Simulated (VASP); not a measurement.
Crystal: BiB2Sb.

```
Sb Bi B
1.0
     1.89665    1.09503    6.20180
    -1.89665    1.09503    6.20180
     0.00000   -2.19007    6.20180
Sb Bi B
1 1 2
Direct
  0.00034 0.00034 0.00034
  0.49971 0.49971 0.49971
  0.62811 0.62811 0.62811
  0.12185 0.12185 0.12185
```

Base run:

* Program: VASP 6.6.1
* Functional: PBE
* Potentials or basis: VASP PAW PBE potentials, release 64 (Sb, Bi_d, B)
* Cutoff: 500 eV
* k mesh: 6 × 6 × 6
* Occupations: gaussian, width 0.01 eV
* Spin: no spin polarisation

Its results: band gap on the k mesh 0.58 eV (least direct gap 0.87 eV); pressure 1.5 GPa; largest force 0.046 eV/Å.

Problem. The run is repeated on the same cell with these changes: functional from PBE to PBEsol; k mesh from 6 × 6 × 6 to 2 × 2 × 2. What comes out?

Solution. Band gap on the k mesh 0.50 eV (least direct gap 0.75 eV); pressure 0.8 GPa; largest force 0.336 eV/Å.

Several settings changed at once.

Caveats: some runs use coarse meshes; spin-orbit coupling is left out, which moves the levels of the heavy elements; the PAW data sets were made with another functional, which shifts forces and pressure a little (at least some runs).

A k mesh can miss the band edges.

Wall-clock times with 4 atoms in the input: PBEsol single point, 44 s on one MPI rank of Intel Xeon 8481C; PBE single point, 2.3 min on one MPI rank of Intel Xeon (Emerald Rapids). Launch command: `mpirun -np 1 vasp_std > vasp.out`. Each time covers all that its run computed. The hosts were shared, so the times are rough.
